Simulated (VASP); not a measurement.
# WC (P-6m2) in VASP: notebook

WC is run at these levels: PBEsol; tasks: electric field gradients.

Program: VASP 6.6.1. These are calculated values, not measurements. Logs are shortened: lines on timing, memory, paths and dates and some standing lists are left out, and cuts for length are marked.

## 1. The cell of the first run

It takes space group P-6m2 (No. 187, hexagonal). Conventional cell: a = 2.930 Å, b = 2.930 Å, c = 2.829 Å, α = 90.00°, β = 90.00°, γ = 120.00°. W (site symmetry -6m2) has 6 C at 2.20 Å and 8 W at 2.83 to 2.93 Å within 3.0 Å. C (site symmetry -6m2) has 6 W at 2.20 Å and 8 C at 2.83 to 2.93 Å within 3.0 Å.

## 2. Electric field gradients, PBEsol (equal xx and yy strain of +1 %)

INCAR

```
PREC = Accurate
ENCUT = 520
EDIFF = 1E-8
ISMEAR = -1
SIGMA = 0.05
LREAL = False
LASPH = True
NELM = 120
ALGO = Normal
ISIF = 2
LWAVE = False
LCHARG = False
GGA = PS
LEFG = True
NBANDS = 16
GGA_COMPAT = False
```

KPOINTS

```
regular mesh
0
Gamma
  14 14 13
```

POSCAR

```
WC
1.0
    2.9295064504      0.0000000000      0.0000000000
   -1.4647532252      2.5370270066      0.0000000000
    0.0000000000      0.0000000000      2.8290000000
W C
1 1
Direct
    0.0000000000      0.0000000000      0.0000000000
    0.6666666667      0.3333333333      0.5000000000
```

Potentials or basis: VASP PAW PBE potentials, release 64 (W_sv, C).

Launch:

```bash
> cat potpaw_PBE.64/W_sv/POTCAR potpaw_PBE.64/C/POTCAR > POTCAR
> mpirun -np 1 vasp_std > vasp.out
```

OUTCAR:

```text
PREC = Accurate
   ENCUT = 520
   EDIFF = 1E-8
   ISMEAR = -1
   LREAL = False
   LASPH = True
   NELM = 120
   ISIF = 2
   GGA = PS

 ion  position               nearest neighbor table
   1  0.000  0.000  0.000-   2 2.20   2 2.20   2 2.20   2 2.20   2 2.20   2 2.20
   2  0.667  0.333  0.500-   1 2.20   1 2.20   1 2.20   1 2.20   1 2.20   1 2.20

  LATTYP: Found a hexagonal cell.
 ALAT       =     2.9295064504
 C/A-ratio  =     0.9656916781

  Lattice vectors:

 A1 = (   2.9295064504,   0.0000000000,   0.0000000000)
 A2 = (  -1.4647532252,   2.5370270066,   0.0000000000)
 A3 = (   0.0000000000,   0.0000000000,   2.8290000000)

Analysis of symmetry for initial positions (statically):
=====================================================================
 Subroutine PRICEL returns:
 Original cell was already a primitive cell.

 Routine SETGRP: Setting up the symmetry group for a
 hexagonal supercell.

 Subroutine GETGRP returns: Found 12 space group operations
 (whereof 12 operations were pure point group operations)
 out of a pool of 24 trial point group operations.

The static configuration has the point symmetry D_3h.

Analysis of symmetry for dynamics (positions and initial velocities):
=====================================================================
 Subroutine PRICEL returns:
 Original cell was already a primitive cell.

 Routine SETGRP: Setting up the symmetry group for a
 hexagonal supercell.

 Subroutine GETGRP returns: Found 12 space group operations
 (whereof 12 operations were pure point group operations)
 out of a pool of 24 trial point group operations.

The dynamic configuration has the point symmetry D_3h.

 Subroutine INISYM returns: Found 12 space group operations
 (whereof 12 operations are pure point group operations),
 and found     1 'primitive' translations

----------------------------------------------------------------------------------------

                                     Primitive cell

  volume of cell :      21.0258

  direct lattice vectors                    reciprocal lattice vectors
     2.929506450  0.000000000  0.000000000     0.341354428  0.197081071  0.000000000
    -1.464753225  2.537027007  0.000000000     0.000000000  0.394162142  0.000000000
[... 117 lines left out ...]
  energy-cutoff  :      520.00
  volume of cell :       21.03
 maximum number of plane-waves:       599
 NGX is ok and might be reduce to    24

 number of electron      18.0000002 magnetization

 Free energy of the ion-electron system (eV)
  ---------------------------------------------------
  ext. energy  EPLUGINS =         0.00000000
  ---------------------------------------------------
  free energy    TOTEN  =       -23.88999561 eV

  energy without entropy =      -23.88716489  energy(sigma->0) =      -23.88858025

 E-fermi :  10.7360     XC(G=0): -13.8532

 val. band max:       10.7127732885   @ k =   0.4286   0.0714   0.4615
 cond. band min:      10.7884531492   @ k =   0.3571   0.2143   0.0000
 fundamental gap:      0.0756798607
 Fermi energy:        10.7360425939

 k-point     1 :       0.0000    0.0000    0.0000
  band No.  band energies     occupation
      1     -63.2151      2.00000
      2     -27.1785      2.00000
      3     -27.1167      2.00000
      4     -27.1167      2.00000
      5      -3.5857      2.00000
      6       6.5031      2.00000
[... 433 lines left out ...]
      3     -27.5824      2.00000
      4     -27.0642      2.00000
      5       0.4058      2.00000
      6       4.1658      2.00000
[... 8 lines left out ...]
     15      25.6791      0.00000
     16      26.7420      0.00000

 [... further k-points ...]
[... 5 lines left out ...]
  --------------------------------------------------------------------------------------
  -------------------------------------------------------------------------------------
  Total       -1.1838595     -1.1838595     -0.3369491      0.0000000      0.0000000      0.0000000
  in kB      -90.2107425    -90.2107425    -25.6757074      0.0000000      0.0000000      0.0000000
  external PRESSURE =     -68.6990641 kB  Pullay stress =       0.0000000 kB

 VOLUME and BASIS-vectors are now :
 -----------------------------------------------------------------------------
  energy-cutoff  :      520.00
  volume of cell :       21.03
      direct lattice vectors                 reciprocal lattice vectors
     2.929506450  0.000000000  0.000000000     0.341354428  0.197081071  0.000000000
    -1.464753225  2.537027007  0.000000000     0.000000000  0.394162142  0.000000000
     0.000000000  0.000000000  2.829000000     0.000000000  0.000000000  0.353481796

 POSITION                                       TOTAL-FORCE (eV/Angst)
 -----------------------------------------------------------------------------------
      0.00000      0.00000      0.00000         0.000000     -0.000000      0.000000
      1.46475      0.84568      1.41450        -0.000000      0.000000      0.000000
 -----------------------------------------------------------------------------------
    total drift:                                0.000000     -0.000000      0.000000

  FREE ENERGIE OF THE ION-ELECTRON SYSTEM (eV)
  ---------------------------------------------------
  free  energy   TOTEN  =       -23.8899956091 eV

  energy  without entropy=      -23.8871648898  energy(sigma->0) =      -23.88858025

 Electric field gradients (V/A^2)
---------------------------------------------------------------------
 ion       V_xx      V_yy      V_zz      V_xy      V_xz      V_yz
---------------------------------------------------------------------
   1      77.161    77.162  -154.323     0.000     0.000    -0.000
   2       0.316     0.317    -0.633     0.000     0.000    -0.000
---------------------------------------------------------------------

 Electric field gradients after diagonalization (V/A^2)
 (convention: |V_zz| > |V_xx| > |V_yy|)
----------------------------------------------------------------------
 ion       V_xx      V_yy      V_zz     asymmetry (V_yy - V_xx)/ V_zz
----------------------------------------------------------------------
   1      77.162    77.161  -154.323       0.000
   2       0.317     0.316    -0.633       0.001
----------------------------------------------------------------------

           NMR quadrupolar parameters

 Cq : quadrupolar parameter    Cq=e*Q*V_zz/h
 eta: asymmetry parameters     (V_yy - V_xx)/ V_zz
 Q  : nuclear electric quadrupole moment in mb (millibarn)
----------------------------------------------------------------------
 ion       Cq(MHz)       eta       Q (mb)
----------------------------------------------------------------------
   1      -0.373       0.000       1.000
   2      -0.002       0.001       1.000
----------------------------------------------------------------------
```

Wall time 74 s (1 thread of Intel Xeon 8481C, shared host); peak memory 0.18 GiB.

What came out:

- Free energy: -23.8900 eV
- Pressure: -6.9 GPa
- Band gap on the k mesh: zero (bands 9 and 10 overlap by 1.35 eV)
- Largest electric field gradient by atom: W -154.3; C -0.6 V/Å²

Electric field gradients, principal values (V/Å²):
```
atom   least  middle  greatest (by size)
 1 W  77.161  77.162            -154.323
 2 C   0.316   0.317              -0.633
```

Caveat: the cell differs from its parent crystal (equal xx and yy strain of +1 %); the stress differs along the axes, from -9 to -3 GPa; without QUAD_EFG the Cq values of the log hold for a quadrupole moment of 1 mb, not for the nuclei; the PAW data sets were made with another functional, which shifts forces and pressure a little; spin-orbit coupling is left out, which moves the levels of the heavy elements.

## 3. Electric field gradients, PBEsol (equal xx and yy strain of -1 %)

INCAR

```
SYSTEM = WC
ALGO = Normal ; EDIFF = 1E-8
ENCUT = 520 ; GGA = PS
GGA_COMPAT = .FALSE. ; ISIF = 2
ISMEAR = -1 ; LASPH = .TRUE.
LCHARG = .FALSE. ; LEFG = .TRUE.
LREAL = .FALSE. ; LWAVE = .FALSE.
NBANDS = 16 ; NELM = 120
PREC = Accurate ; SIGMA = 0.05
```

KPOINTS

```
k-points
0
G
  14 14 13
  0 0 0
```

POSCAR

```
WC
1.0
    2.8714964216      0.0000000000      0.0000000000
   -1.4357482108      2.4867888480      0.0000000000
    0.0000000000      0.0000000000      2.8290000000
W C
1 1
Direct
    0.0000000000      0.0000000000      0.0000000000
    0.6666666667      0.3333333333      0.5000000000
```

Potentials or basis: VASP PAW PBE potentials, release 64 (W_sv, C).

Launch:

```bash
> cat potpaw_PBE.64/W_sv/POTCAR potpaw_PBE.64/C/POTCAR > POTCAR
> mpirun -np 1 vasp_std > vasp.out
```

OUTCAR:

```text
SYSTEM = WC
   EDIFF = 1E-8
   ENCUT = 520
   GGA = PS
   ISIF = 2
   ISMEAR = -1
   LASPH = .TRUE.
   LREAL = .FALSE.
   NELM = 120
   PREC = Accurate

 ion  position               nearest neighbor table
   1  0.000  0.000  0.000-   2 2.18   2 2.18   2 2.18   2 2.18   2 2.18   2 2.18
   2  0.667  0.333  0.500-   1 2.18   1 2.18   1 2.18   1 2.18   1 2.18   1 2.18

  LATTYP: Found a hexagonal cell.
 ALAT       =     2.8714964216
 C/A-ratio  =     0.9852006009

  Lattice vectors:

 A1 = (   2.8714964216,   0.0000000000,   0.0000000000)
 A2 = (  -1.4357482108,   2.4867888480,   0.0000000000)
 A3 = (   0.0000000000,   0.0000000000,   2.8290000000)

Analysis of symmetry for initial positions (statically):
=====================================================================
 Subroutine PRICEL returns:
 Original cell was already a primitive cell.

 Routine SETGRP: Setting up the symmetry group for a
 hexagonal supercell.

 Subroutine GETGRP returns: Found 12 space group operations
 (whereof 12 operations were pure point group operations)
 out of a pool of 24 trial point group operations.

The static configuration has the point symmetry D_3h.

Analysis of symmetry for dynamics (positions and initial velocities):
=====================================================================
 Subroutine PRICEL returns:
 Original cell was already a primitive cell.

 Routine SETGRP: Setting up the symmetry group for a
 hexagonal supercell.

 Subroutine GETGRP returns: Found 12 space group operations
 (whereof 12 operations were pure point group operations)
 out of a pool of 24 trial point group operations.

The dynamic configuration has the point symmetry D_3h.

 Subroutine INISYM returns: Found 12 space group operations
 (whereof 12 operations are pure point group operations),
 and found     1 'primitive' translations

----------------------------------------------------------------------------------------

                                     Primitive cell

  volume of cell :      20.2013

  direct lattice vectors                    reciprocal lattice vectors
     2.871496422  0.000000000  0.000000000     0.348250478  0.201062507  0.000000000
    -1.435748211  2.486788848  0.000000000     0.000000000  0.402125014  0.000000000
     0.000000000  0.000000000  2.829000000     0.000000000  0.000000000  0.353481796

  length of vectors
     2.871496422  2.871496422  2.829000000     0.402125014  0.402125014  0.353481796

  position of ions in fractional coordinates (direct lattice)
     0.000000000  0.000000000  0.000000000
     0.666666667  0.333333333  0.500000000

  ion indices of the primitive-cell ions
   primitive index   ion index
                 1           1
                 2           2

----------------------------------------------------------------------------------------

 KPOINTS: k-points

Automatic generation of k-mesh.
 Grid dimensions read from file:
[... 72 lines left out ...]
   ISYM   =      2    0-nonsym 1-usesym 2-fastsym
   POTIM  = 0.5000    time-step for ionic-motion
   TEBEG  =    0.0;   TEEND  =   0.0 temperature during run
   PSTRESS=    0.0 pullay stress
   NELECT =      18.0000    total number of electrons
   NUPDOWN=      -1.0000    fix difference up-down
   EMIN   =  10.00;   EMAX   =-10.00  energy-range for DOS
   EFERMI =   0.00;   METHOD = LEGACY
   ISMEAR =    -1;   SIGMA  =   0.05  broadening in eV -4-tet -1-fermi 0-gaus
   EFERMI_NEDOS =   21; number of points for ismear=-14 and -15
   IALGO  =     38    algorithm
   IMIX   =      4    mixing-type and parameters
     AMIX     =   0.40;   BMIX     =  1.00
     AMIX_MAG =   1.60;   BMIX_MAG =  1.00
  volume/ion in A,a.u.               =      10.10        68.16
  Fermi-wavevector in a.u.,A,eV,Ry     =   1.575333  2.976947 33.765212  2.481673
  Thomas-Fermi vector in A             =   2.676332
   LORBIT       =      0    0 simple, 1 ext, 2 COOP (PROOUT), +10 PAW based schemes
   GGA     = PS    functional components
   LHFCALC =     F    Hartree Fock is set to
   AEXX    =    0.0000 exact exchange contribution
   IVDW    =     0    specifies the selected vdW correction
   LEPSILON=     F    determine dielectric tensor
   LRPA    =     F    only Hartree local field effects (RPA)
 non-spin polarized calculation
  energy-cutoff  :      520.00
  volume of cell :       20.20
 maximum number of plane-waves:       562
 NGX is ok and might be reduce to    24

 number of electron      18.0000000 magnetization

 Free energy of the ion-electron system (eV)
  ---------------------------------------------------
  ext. energy  EPLUGINS =         0.00000000
  ---------------------------------------------------
  free energy    TOTEN  =       -23.88684416 eV

  energy without entropy =      -23.88443401  energy(sigma->0) =      -23.88563909

 E-fermi :  11.3181     XC(G=0): -14.0798

 val. band max:       11.3009568905   @ k =   0.4286   0.0714   0.4615
 cond. band min:      11.3345623449   @ k =   0.0000   0.0000   0.0769
 fundamental gap:      0.0336054544
 Fermi energy:        11.3180579008

 k-point     1 :       0.0000    0.0000    0.0000
  band No.  band energies     occupation
      1     -62.5606      2.00000
      2     -26.5705      2.00000
      3     -26.4189      2.00000
      4     -26.4189      2.00000
      5      -3.3130      2.00000
      6       6.8181      2.00000
[... 433 lines left out ...]
      3     -26.9874      2.00000
      4     -26.4256      2.00000
      5       0.9693      2.00000
      6       4.5787      2.00000
[... 8 lines left out ...]
     15      27.0085      0.00000
     16      28.0033      0.00000

 [... further k-points ...]

------------------------ aborting loop because EDIFF is reached ----------------------------------------

  FORCE on cell =-STRESS in cart. coord.  units (eV):
  Direction    XX          YY          ZZ          XY          YZ          ZX
  --------------------------------------------------------------------------------------
  -------------------------------------------------------------------------------------
  Total        1.3593169      1.3593169      0.6174682      0.0000000      0.0000000      0.0000000
  in kB      107.8080449    107.8080449     48.9716826      0.0000000      0.0000000      0.0000000
  external PRESSURE =      88.1959241 kB  Pullay stress =       0.0000000 kB

 VOLUME and BASIS-vectors are now :
 -----------------------------------------------------------------------------
  energy-cutoff  :      520.00
  volume of cell :       20.20
      direct lattice vectors                 reciprocal lattice vectors
     2.871496422  0.000000000  0.000000000     0.348250478  0.201062507  0.000000000
    -1.435748211  2.486788848  0.000000000     0.000000000  0.402125014  0.000000000
     0.000000000  0.000000000  2.829000000     0.000000000  0.000000000  0.353481796

 POSITION                                       TOTAL-FORCE (eV/Angst)
 -----------------------------------------------------------------------------------
      0.00000      0.00000      0.00000         0.000000      0.000000      0.000000
      1.43575      0.82893      1.41450        -0.000000     -0.000000      0.000000
 -----------------------------------------------------------------------------------
    total drift:                                0.000000     -0.000000      0.000000

  FREE ENERGIE OF THE ION-ELECTRON SYSTEM (eV)
  ---------------------------------------------------
  free  energy   TOTEN  =       -23.8868441630 eV

  energy  without entropy=      -23.8844340076  energy(sigma->0) =      -23.88563909

 Electric field gradients (V/A^2)
---------------------------------------------------------------------
 ion       V_xx      V_yy      V_zz      V_xy      V_xz      V_yz
---------------------------------------------------------------------
   1      65.049    65.049  -130.097     0.000     0.000    -0.000
   2      -0.082    -0.081     0.163     0.000    -0.000    -0.000
---------------------------------------------------------------------

 Electric field gradients after diagonalization (V/A^2)
 (convention: |V_zz| > |V_xx| > |V_yy|)
----------------------------------------------------------------------
 ion       V_xx      V_yy      V_zz     asymmetry (V_yy - V_xx)/ V_zz
----------------------------------------------------------------------
   1      65.049    65.049  -130.097       0.000
   2      -0.082    -0.081     0.163       0.004
----------------------------------------------------------------------

           NMR quadrupolar parameters

 Cq : quadrupolar parameter    Cq=e*Q*V_zz/h
 eta: asymmetry parameters     (V_yy - V_xx)/ V_zz
 Q  : nuclear electric quadrupole moment in mb (millibarn)
----------------------------------------------------------------------
 ion       Cq(MHz)       eta       Q (mb)
----------------------------------------------------------------------
   1      -0.315       0.000       1.000
   2       0.000       0.004       1.000
----------------------------------------------------------------------
```

stdout:

```text
POSCAR found type information on POSCAR W C
 POSCAR found :  2 types and       2 ions
 scaLAPACK will be used
 -----------------------------------------------------------------------------
|                                                                             |
|                                                                             |
|     You enforced a specific xc type in the INCAR file but a different       |
|     I HOPE YOU KNOW WHAT YOU ARE DOING!                                     |
|                                                                             |
 -----------------------------------------------------------------------------

 LDA part: xc-table for (Slater+PW92), standard interpolation
 POSCAR, INCAR and KPOINTS ok, starting setup
 FFT: planning ... GRIDC
 FFT: planning ... GRID_SOFT
 FFT: planning ... GRID
 WAVECAR not read
 entering main loop
ion   1

ion   2
```

It took 30 s on 1 thread of Intel Xeon 8481C, shared host; peak memory 0.18 GiB.

Results:

```yaml
Free_energy: -23.8868 eV
Pressure: 8.8 GPa
Band_gap_on_the_k_mesh: zero (bands 9 and 10 overlap by 1.31 eV)
Largest_electric_field_gradient_by_atom: W -130.1; C +0.2 V/Å²
```

Stress tensor (GPa, compression positive):
```
10.78  0.00  0.00
 0.00 10.78  0.00
 0.00  0.00  4.90
```

Electric field gradients, principal values (V/Å²):
```tsv
atom	least	middle	greatest (by size)
1 W	65.049	65.049	-130.097
2 C	-0.081	-0.082	0.163
```

Caveat: the cell differs from its parent crystal (equal xx and yy strain of -1 %); the stress differs along the axes, from 5 to 11 GPa; without QUAD_EFG the Cq values of the log hold for a quadrupole moment of 1 mb, not for the nuclei; the PAW data sets were made with another functional, which shifts forces and pressure a little; spin-orbit coupling is left out, which moves the levels of the heavy elements.

(Continued in part 2 of 2.)

The gap in the log of VASP goes by the Fermi energy; the results here count the filled bands.